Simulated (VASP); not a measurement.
## HC8: single point with PBE

System: HC8, a slab with vacuum.

```
C H
1.0
     2.52552    0.00000    0.00000
    -1.26276    2.18717    0.00000
     0.00000    0.00000   27.68795
C H
8 1
Direct
  0.00000 0.00000 0.25733
  0.66667 0.33333 0.27494
  0.66667 0.33333 0.33109
  0.33333 0.66667 0.34957
  0.33333 0.66667 0.40600
  0.00000 0.00000 0.42356
  0.00000 0.00000 0.48453
  0.66667 0.33333 0.49408
  0.00000 0.00000 0.21729
```

```
Program                : VASP 6.6.1
Task                   : single point
Functional             : PBE
Potentials or basis    : VASP PAW PBE potentials, release 64 (C, H)
Cutoff                 : 520 eV
k mesh                 : 15 × 15 × 1
Occupations            : gaussian, width 0.05 eV
Spin                   : no spin polarisation
Dipole correction      : yes
Further INCAR settings : ALGO = Normal; EDIFF = 1e-06; NBANDS = 26; NELMDL = -8
```

```json
{
 "Largest force": "0.026 eV/Å",
 "Band gap on the k mesh": "zero (an odd number of electrons rules out a gap without spin polarisation)"
}
```

Forces on the atoms (eV/Å):
```
C    0.000  0.000 -0.003
C    0.000  0.000  0.003
C    0.000  0.000 -0.003
C    0.000  0.000  0.004
C    0.000  0.000 -0.004
C    0.000  0.000  0.020
C    0.000  0.000 -0.004
C    0.000  0.000  0.014
H    0.000  0.000 -0.026
```

Levels at points of the mesh, in eV from the Fermi level:
```csv
k point,band 14,band 15,band 16,band 17,band 18,band 19
"(0.00, 0.00, 0.00)",-3.07,-2.38,-2.38,0.11,0.74,1.60
```

Run time: 4.1 min on 1 thread of Intel(R) Xeon(R) Processor (Emerald Rapids), on a shared host, peak memory 0.3 GiB.

Caveat: an odd number of electrons without spin polarisation forces a metal; a magnetic or distorted state may lie lower.
